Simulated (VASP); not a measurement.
# Mg3Sb2 (P-3m1) in VASP: a series of runs

Runs on Mg3Sb2. Level: PBEsol. Tasks: single point, relaxation of cell and atoms.

Program: VASP 6.6.1. These are calculated values, not measurements. Logs are shortened: lines on timing, memory, paths and dates and some standing lists are left out, and cuts for length are marked.

### Step 1. The cell of the first run

The structure is trigonal, space group P-3m1 (No. 164). Conventional cell: a = 4.552 Å, b = 4.552 Å, c = 7.185 Å, α = 90.00°, β = 90.00°, γ = 120.00°. Mg (site symmetry 3m) has 4 Sb at 2.82 to 2.93 Å and 6 Mg at 3.24 to 3.73 Å within 3.8 Å. Mg (site symmetry -3m) has 6 Sb at 3.08 Å and 6 Mg at 3.73 Å within 4.1 Å. Within 3.7 Å of Sb (site symmetry 3m) lie 7 Mg at 2.82 to 3.08 Å.

### Step 2. Single point, PBEsol

INCAR reads:

```
PREC = Accurate ; ENCUT = 600
EDIFF = 1E-6 ; ISMEAR = 0
SIGMA = 0.01 ; LREAL = False
LASPH = True ; NELM = 120
ALGO = Normal ; ISIF = 2
LWAVE = False ; LCHARG = False
GGA = PS ; NBANDS = 16
GGA_COMPAT = False
```

KPOINTS reads:

```
regular mesh
0
Gamma
  12 12 6
```

POSCAR reads:

```
Mg3Sb2
1.0
    4.5515303288      0.0000000000      0.0000000000
   -2.2757651644      3.9417408908      0.0000000000
    0.0000000000      0.0000000000      7.1851354959
Mg Sb
3 2
Direct
    0.3333333333      0.6666666667      0.6324739135
    0.6666666667      0.3333333333      0.3675260865
    0.0000000000      0.0000000000      0.0000000000
    0.3333333333      0.6666666667      0.2242144404
    0.6666666667      0.3333333333      0.7757855596
```

Potentials or basis: VASP PAW PBE potentials, release 64 (Mg, Sb).

Started as:

```bash
> cat potpaw_PBE.64/Mg/POTCAR potpaw_PBE.64/Sb/POTCAR > POTCAR
> mpirun -np 1 vasp_std > vasp.out
```

OUTCAR:

```text
PREC = Accurate
   ENCUT = 600
   EDIFF = 1E-6
   ISMEAR = 0
   LREAL = False
   LASPH = True
   NELM = 120
   ISIF = 2
   GGA = PS

 ion  position               nearest neighbor table
   1  0.333  0.667  0.632-   5 2.82   5 2.82   5 2.82   4 2.93   2 3.24   2 3.24   2 3.24
   2  0.667  0.333  0.368-   4 2.82   4 2.82   4 2.82   5 2.93   1 3.24   1 3.24   1 3.24
   3  0.000  0.000  0.000-   4 3.08   5 3.08   4 3.08   5 3.08   5 3.08   4 3.08
   4  0.333  0.667  0.224-   2 2.82   2 2.82   2 2.82   1 2.93   3 3.08   3 3.08   3 3.08
   5  0.667  0.333  0.776-   1 2.82   1 2.82   1 2.82   2 2.93   3 3.08   3 3.08   3 3.08

  LATTYP: Found a hexagonal cell.
 ALAT       =     4.5515303288
 C/A-ratio  =     1.5786197118

  Lattice vectors:

 A1 = (   4.5515303288,   0.0000000000,   0.0000000000)
 A2 = (  -2.2757651644,   3.9417408908,   0.0000000000)
 A3 = (   0.0000000000,   0.0000000000,   7.1851354959)

Analysis of symmetry for initial positions (statically):
=====================================================================
 Subroutine PRICEL returns:
 Original cell was already a primitive cell.

 Routine SETGRP: Setting up the symmetry group for a
 hexagonal supercell.

 Subroutine GETGRP returns: Found 12 space group operations
 (whereof 12 operations were pure point group operations)
 out of a pool of 24 trial point group operations.

The static configuration has the point symmetry D_3d.

Analysis of symmetry for dynamics (positions and initial velocities):
=====================================================================
 Subroutine PRICEL returns:
 Original cell was already a primitive cell.

 Routine SETGRP: Setting up the symmetry group for a
 hexagonal supercell.

 Subroutine GETGRP returns: Found 12 space group operations
 (whereof 12 operations were pure point group operations)
 out of a pool of 24 trial point group operations.

The dynamic configuration has the point symmetry D_3d.

 Subroutine INISYM returns: Found 12 space group operations
 (whereof 12 operations are pure point group operations),
 and found     1 'primitive' translations

----------------------------------------------------------------------------------------

                                     Primitive cell

  volume of cell :     128.9082

  direct lattice vectors                    reciprocal lattice vectors
     4.551530329  0.000000000  0.000000000     0.219706325  0.126847506  0.000000000
[... 97 lines left out ...]
   NFREE  =      0    steps in history (QN), initial steepest desc. (CG)
   ISIF   =      2    stress and relaxation
   ISYM   =      2    0-nonsym 1-usesym 2-fastsym
   POTIM  = 0.5000    time-step for ionic-motion
   TEBEG  =    0.0;   TEEND  =   0.0 temperature during run
   PSTRESS=    0.0 pullay stress
   NELECT =      16.0000    total number of electrons
   NUPDOWN=      -1.0000    fix difference up-down
   EMIN   =  10.00;   EMAX   =-10.00  energy-range for DOS
   EFERMI =   0.00;   METHOD = LEGACY
   ISMEAR =     0;   SIGMA  =   0.01  broadening in eV -4-tet -1-fermi 0-gaus
   EFERMI_NEDOS =   21; number of points for ismear=-14 and -15
   IALGO  =     38    algorithm
   IMIX   =      4    mixing-type and parameters
     AMIX     =   0.40;   BMIX     =  1.00
     AMIX_MAG =   1.60;   BMIX_MAG =  1.00
  volume/ion in A,a.u.               =      25.78       173.98
  Fermi-wavevector in a.u.,A,eV,Ry     =   0.816622  1.543193  9.073348  0.666872
  Thomas-Fermi vector in A             =   1.926924
   LORBIT       =      0    0 simple, 1 ext, 2 COOP (PROOUT), +10 PAW based schemes
   GGA     = PS    functional components
   LHFCALC =     F    Hartree Fock is set to
   AEXX    =    0.0000 exact exchange contribution
   IVDW    =     0    specifies the selected vdW correction
   LEPSILON=     F    determine dielectric tensor
   LRPA    =     F    only Hartree local field effects (RPA)
 non-spin polarized calculation
 Gauss-broadening in eV      SIGMA  =   0.01
  energy-cutoff  :      600.00
  volume of cell :      128.91
 maximum number of plane-waves:      4353
   NGX = 19   NGY = 19   NGZ = 29

 number of electron      16.0000000 magnetization

 Free energy of the ion-electron system (eV)
  ---------------------------------------------------
  ext. energy  EPLUGINS =         0.00000000
  ---------------------------------------------------
  free energy    TOTEN  =       -16.16186199 eV

  energy without entropy =      -16.16186199  energy(sigma->0) =      -16.16186199

 E-fermi :   4.5987     XC(G=0):  -8.9501

 val. band max:        4.5468564422   @ k =   0.0000   0.0000   0.0000
 cond. band min:       4.6400849000   @ k =   0.0000   0.4167   0.3333
 fundamental gap:      0.0932284577
 Fermi energy:         4.5987326406

 k-point     1 :       0.0000    0.0000    0.0000
  band No.  band energies     occupation
      1      -5.9010      2.00000
      2      -4.6012      2.00000
      3      -0.4957      2.00000
      4       3.3899      2.00000
      5       3.3899      2.00000
      6       4.1134      2.00000
[... 433 lines left out ...]
      3      -0.0408      2.00000
      4       2.0525      2.00000
      5       2.6356      2.00000
      6       2.9992      2.00000
[... 8 lines left out ...]
     15       8.5599      0.00000
     16       9.3142      0.00000

 [... further k-points ...]

------------------------ aborting loop because EDIFF is reached ----------------------------------------

  FORCE on cell =-STRESS in cart. coord.  units (eV):
  Direction    XX          YY          ZZ          XY          YZ          ZX
  --------------------------------------------------------------------------------------
  -------------------------------------------------------------------------------------
  Total        0.0693162      0.0693162      0.0712213      0.0000000      0.0000000      0.0000000
  in kB        0.8615192      0.8615192      0.8851977      0.0000000      0.0000000      0.0000000
  external PRESSURE =       0.8694120 kB  Pullay stress =       0.0000000 kB

 VOLUME and BASIS-vectors are now :
 -----------------------------------------------------------------------------
  energy-cutoff  :      600.00
  volume of cell :      128.91
      direct lattice vectors                 reciprocal lattice vectors
     4.551530329  0.000000000  0.000000000     0.219706325  0.126847506  0.000000000
    -2.275765164  3.941740891  0.000000000     0.000000000  0.253695011  0.000000000
     0.000000000  0.000000000  7.185135496     0.000000000  0.000000000  0.139176220

 POSITION                                       TOTAL-FORCE (eV/Angst)
 -----------------------------------------------------------------------------------
     -0.00000      2.62783      4.54441         0.000000     -0.000000     -0.002119
      2.27577      1.31391      2.64072         0.000000      0.000000      0.002119
      0.00000      0.00000      0.00000         0.000000      0.000000      0.000000
     -0.00000      2.62783      1.61101        -0.000000      0.000000     -0.018878
      2.27577      1.31391      5.57412         0.000000     -0.000000      0.018878
 -----------------------------------------------------------------------------------
    total drift:                               -0.000000     -0.000000     -0.000000

  FREE ENERGIE OF THE ION-ELECTRON SYSTEM (eV)
  ---------------------------------------------------
  free  energy   TOTEN  =       -16.1618619902 eV

  energy  without entropy=      -16.1618619902  energy(sigma->0) =      -16.16186199
```

stdout:

```text
POSCAR found type information on POSCAR MgSb
 POSCAR found :  2 types and       5 ions
 scaLAPACK will be used
 -----------------------------------------------------------------------------
|                                                                             |
|                                                                             |
|     You enforced a specific xc type in the INCAR file but a different       |
|     I HOPE YOU KNOW WHAT YOU ARE DOING!                                     |
|                                                                             |
 -----------------------------------------------------------------------------

 LDA part: xc-table for (Slater+PW92), standard interpolation
 POSCAR, INCAR and KPOINTS ok, starting setup
 FFT: planning ... GRIDC
 FFT: planning ... GRID_SOFT
 FFT: planning ... GRID
 WAVECAR not read
 entering main loop
```

Run time: 3.9 min. Hardware: 1 thread of Oxide Virtual Turin-like, shared host; peak memory 0.41 GiB.

What came out:

| Quantity | Value |
| --- | --- |
| Free energy | -16.1619 eV |
| Pressure | 0.1 GPa |
| Largest force | 0.019 eV/Å |
| Band gap on the k mesh | 0.09 eV (least direct gap 1.10 eV) |

Forces in eV/Å, atoms in the order of the input:
```
Mg   0.000  0.000 -0.002
Mg   0.000  0.000  0.002
Mg   0.000  0.000  0.000
Sb   0.000  0.000 -0.019
Sb   0.000  0.000  0.019
```

Caveat: semilocal functionals underestimate gaps, and a narrow one can read as zero; the PAW data sets were made with another functional, which shifts forces and pressure a little; spin-orbit coupling is left out, which moves the levels of the heavy elements. A k mesh can miss the band edges.

### Step 3. Relaxation of cell and atoms, PBEsol

This run uses another cell than the first one, of 26.34 Å³/atom.

INCAR reads:

```
PREC = Accurate
ENCUT = 600
EDIFF = 1E-7
ISMEAR = 0
SIGMA = 0.01
LREAL = False
LASPH = True
NELM = 120
ALGO = Normal
ISIF = 3
LWAVE = False
LCHARG = False
GGA = PS
IBRION = 2
NSW = 100
EDIFFG = -0.005
GGA_COMPAT = False
NELMIN = 4
```

KPOINTS is that of step 2.

POSCAR reads:

```
Mg3Sb2
1.0
    4.5820000000      0.0000000000      0.0000000000
   -2.2910000000      3.9681284001      0.0000000000
    0.0000000000      0.0000000000      7.2440000000
Mg Sb
3 2
Direct
    0.3333333333      0.6666666667      0.6300000000
    0.6666666667      0.3333333333      0.3700000000
    0.0000000000      0.0000000000      0.0000000000
    0.3333333333      0.6666666667      0.2350000000
    0.6666666667      0.3333333333      0.7650000000
```

Potentials or basis: VASP PAW PBE potentials, release 64 (Mg, Sb).

Started as:

```bash
> cat potpaw_PBE.64/Mg/POTCAR potpaw_PBE.64/Sb/POTCAR > POTCAR
> mpirun -np 1 vasp_std > vasp.out
```

Wall time 21 min (1 thread of Oxide Virtual Turin-like, shared host); peak memory 0.44 GiB.

The run converged. Its results:

- Free energy: -16.1620 eV
- Relaxed volume: 25.83 Å³/atom
- Relaxed cell: a = 4.555 Å, b = 4.555 Å, c = 7.187 Å, α = 90.00°, β = 90.00°, γ = 120.00°
- Space group after relaxing (to 0.1 Å): P-3m1 (No. 164)
- Energy gained by relaxing: 8.7 meV/atom
- Ionic steps: 10
- Pressure after relaxing: 0.0 GPa
- Largest force after relaxing: 0.004 eV/Å
- Band gap on the k mesh: 0.09 eV (least direct gap 1.09 eV)

Forces on the atoms (eV/Å):
```
Mg   0.000  0.000 -0.004
Mg   0.000  0.000  0.004
Mg   0.000  0.000  0.000
Sb   0.000  0.000  0.004
Sb   0.000  0.000 -0.004
```

Step by step:
```csv
step,energy change (eV),largest force (eV/Å),pressure (GPa),volume (Å³)
1,0.0000,0.4754,-0.37,131.71
2,-0.0233,0.3304,-0.14,130.55
3,-0.0359,0.1172,0.30,128.75
4,-0.0423,0.0302,-0.09,129.47
5,-0.0427,0.0260,-0.22,129.72
6,-0.0437,0.0072,0.06,128.92
7,-0.0437,0.0094,0.03,129.01
8,-0.0437,0.0097,0.02,129.02
9,-0.0437,0.0052,-0.01,129.10
10,-0.0437,0.0043,-0.02,129.13
```

Final structure:
```
Mg Sb
1.0
     4.55476    0.00000    0.00000
    -2.27738    3.94454    0.00000
     0.00000    0.00000    7.18707
Mg Sb
3 2
Direct
  0.33333 0.66667 0.63249
  0.66667 0.33333 0.36751
  0.00000 0.00000 0.00000
  0.33333 0.66667 0.22377
  0.66667 0.33333 0.77623
```

Levels at points of the mesh, in eV from the valence-band top:
| k point | band 6 | band 7 | band 8 | band 9 | band 10 | band 11 |
| --- | --- | --- | --- | --- | --- | --- |
| (0.00, 0.00, 0.00) | -0.44 | -0.44 | 0.00 | 1.09 | 1.15 | 2.99 |
| (0.50, 0.00, 0.00) | -2.39 | -2.28 | -0.93 | 0.30 | 1.91 | 2.09 |
| (0.00, 0.00, 0.50) | -0.82 | -0.80 | -0.80 | 1.68 | 1.84 | 2.64 |
| (0.50, 0.00, 0.50) | -1.73 | -1.68 | -1.59 | 0.46 | 1.21 | 1.70 |

Caveat: semilocal functionals underestimate gaps, and a narrow one can read as zero; the PAW data sets were made with another functional, which shifts forces and pressure a little; spin-orbit coupling is left out, which moves the levels of the heavy elements. A k mesh can miss the band edges.
